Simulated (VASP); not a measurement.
Set up this calculation in VASP 6.6.1, as the native input.

```
Task                   : single point
Functional             : PBE
Potentials or basis    : VASP PAW PBE potentials, release 64 (Zn, N)
Cutoff                 : 600 eV
k mesh                 : 6 × 6 × 6
Occupations            : gaussian, width 0.1 eV
Spin                   : collinear spin, ferromagnetic start
Starting moments       : [0.0, 0.0, 1.0] μB
Dipole correction      : no
Further INCAR settings : ALGO = Normal; EDIFF = 1e-06; NBANDS = 26
```

The structure of Zn2N lies in POSCAR:

```
Zn2N
1.0
    0.0000000000      2.5791918500      2.5791918500
    2.5791918500      0.0000000000      2.5791918500
    2.5791918500      2.5791918500      0.0000000000
Zn N
2 1
Direct
    0.2500000000      0.2500000000      0.2500000000
    0.7500000000      0.7500000000      0.7500000000
    0.0000000000      0.0000000000      0.0000000000
```

The cell was generated, and may not be a known phase.

These files were run (other wordings do the same):

INCAR

```
SYSTEM = Zn2N
PREC = Accurate
ENCUT = 600
EDIFF = 1E-6
ISMEAR = 0
SIGMA = 0.1
LREAL = .FALSE.
LASPH = .TRUE.
NELM = 200
ALGO = Normal
ISIF = 2
LWAVE = .FALSE.
LCHARG = .FALSE.
ISPIN = 2
MAGMOM = 0 0 1
LORBIT = 11
GGA = PE
NBANDS = 26
GGA_COMPAT = .FALSE.
```

KPOINTS

```
regular mesh
0
G
  6 6 6
  0 0 0
```

Potentials or basis: VASP PAW PBE potentials, release 64 (Zn, N).

Command:

```console
$ cat potpaw_PBE.64/Zn/POTCAR potpaw_PBE.64/N/POTCAR > POTCAR
$ mpirun -np 1 vasp_std > vasp.out
```

It gave:

| Property | Result |
| --- | --- |
| Pressure | 15.1 GPa |
| Net moment | 0.00 μB per cell |
| Valence electrons inside the program's atomic spheres | Zn 10.84; N 3.58 |

Caveat: the cell stands under pressure.

It took 56 s on 1 thread of Intel(R) Xeon(R) Platinum 8259CL CPU @ 2.50GHz (Skylake/Cascade Lake) (shared host), peak memory 0.19 GiB.
